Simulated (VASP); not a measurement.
Runs of VASP 6.6.1 on NaHF2. The structure is that of space group R-3m (No. 166), or close to it. The cells are those of the table. 

| cell | gap on the mesh (eV) | pressure (GPa) | largest force (eV/Å) |
| --- | --- | --- | --- |
| a = 4.994, b = 5.071, c = 5.087 Å, angles 40.2, 39.7, 40.2°, 4 atoms | 6.29 | (a) | 2.13 |
| a = 5.067 Å, angles 40.0°, 4 atoms | 6.29 | -7.4 | 2.15 |
| a = 5.058 Å, angles 40.4°, 4 atoms | 6.28 | -7.4 | 2.08 |
| a = 5.116 Å, angles 40.0°, 4 atoms | 6.18 | -8.3 | 2.22 |

Alike in all rows: task electric field gradients; level LDA; potentials or basis VASP PAW LDA potentials, release 64 (Na_pv, H, F); no spin polarisation; k mesh 10 × 10 × 10; cutoff (eV) 520; smearing fermi-dirac 0.02 eV.

Problem. Estimate the missing entries.

Solution. (a) -7.0.

Caveats: the cell stands under tension; forces of over 1 eV/Å act on the atoms, so gaps and moduli don't describe the material at rest.

A k mesh can miss the band edges.

Run times: 4 timed runs behind this (inputs of 4 atoms) took 66 s to 20 min of wall time each, on one MPI rank of various Intel Xeon processors. Launch command: `mpirun -np 1 vasp_std > vasp.out`. The hosts were shared with other jobs, which can slow a run.
